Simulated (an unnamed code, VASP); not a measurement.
**One calculation of ZnS, two programs**

INCAR

```
PREC     = Accurate       # precision mode
ENCUT    = 520            # plane-wave cutoff, eV
EDIFF    = 1E-7           # SCF threshold, eV
ISMEAR   = -1             # smearing method
SIGMA    = 0.03           # smearing width, eV
LREAL    = F              # projectors in reciprocal space
LASPH    = T              # aspherical terms in the spheres
NELM     = 80             # most SCF steps
ALGO     = Normal         # electronic algorithm
ISIF     = 2              # what is computed and relaxed
LWAVE    = F              # write WAVECAR
LCHARG   = T              # write CHGCAR
GGA      = PE             # functional
LELF     = T              # ELF
LVHAR    = T            
NBANDS   = 26             # bands
```

File KPOINTS:

```
regular mesh
0
Gamma
  8 8 5
```

Contents of POSCAR:

```
ZnS
1.0
    3.8109987816     -0.0381099878     -0.0381099878
   -1.9385036084      3.3194767525     -0.0139492237
   -0.0623400000     -0.0623400000      6.2340000000
Zn S
2 2
Direct
    0.3333333333      0.6666666667      0.0000000000
    0.6666666667      0.3333333333      0.5000000000
    0.3333333333      0.6666666667      0.3850000000
    0.6666666667      0.3333333333      0.8850000000
```

Input for the unnamed code:

```yaml
crystal:
  lattice:
    - [3.8109987816, -0.0381099878, -0.0381099878]
    - [-1.9385036084, 3.3194767525, -0.0139492237]
    - [-0.06234, -0.06234, 6.234]
  atoms:
    - { symbol: Zn, position: [0.3333333333, 0.6666666667, 0.0] }
    - { symbol: Zn, position: [0.6666666667, 0.3333333333, 0.5] }
    - { symbol: S, position: [0.3333333333, 0.6666666667, 0.385] }
    - { symbol: S, position: [0.6666666667, 0.3333333333, 0.885] }
kpoints:
  mp_grid: { grid: [8, 8, 5] }
  band_path:
    path:
      - [0.0, 0.0, 0.0]
      - [0.0, 0.0, 0.5]
      - [-0.5, 0.5, 0.0]
      - [0.0, 0.0, 0.0]
      - [0.0, -0.5, 0.0]
      - [-0.5, 0.0, 0.5]
      - [0.0, 0.0, 0.0]
      - [-0.5, 0.0, 0.0]
      - [0.0, -0.5, 0.5]
    npoints: 5
scf:
  occupations: { method: fermi_dirac, width: 0.03 }
hamiltonian:
  xc: pbe
  pseudopotentials: { kind: all_electron, lapw: { basis_error: 0.001 } }
output:
  forces: true
  stress: true
  eigenvalues: true
```

Change from the starting cell: equal xy, yz and zx shear strains of -2 %.

Alike in both runs: task single point; functional PBE; k mesh 8 × 8 × 5; occupations fermi-dirac, width 0.03 eV; no spin polarisation.

|  | VASP | unnamed code |
| --- | --- | --- |
| version | VASP 6.6.1 | unnamed code |
| potentials or method | VASP PAW PBE potentials, release 64 (Zn, S), cutoff 520 eV | all-electron LAPW, scalar-relativistic |

```tsv
	VASP	unnamed code	unnamed code less VASP
gap on the k mesh at the Fermi level (eV)	2.18	2.18	-0.002
pressure (GPa)	2.6	2.4	-0.15
traceless stress, the component that is largest in VASP (GPa)	-1.40	-1.37	+0.024
rms of the force components (eV/Å)	0.217	0.215	-0.0024
```

Atom by atom the forces differ by 0.002 eV/Å (rms over components). The unnamed code ran all-electron here, and VASP with PAW potentials.

How long it took:

|  | unnamed code | VASP |
| --- | --- | --- |
| wall time | 127 s | not given |
| run on | 1 thread | 1 core |
| processor | Intel Xeon 6975P-C (Granite Rapids) | Intel Xeon 8259CL |
| launch command | `dft run input.yaml --threads 1 --pin off --max-ram 4096MiB --backend cpu --events-out ev --progress --plain --runs-dir out` | `mpirun -np 1 vasp_std > vasp.out` |

Each run was timed once on a shared host, so it is rough. A run may also have computed things that aren't shown. The unnamed code was a development build. These times show the scale of the cost.
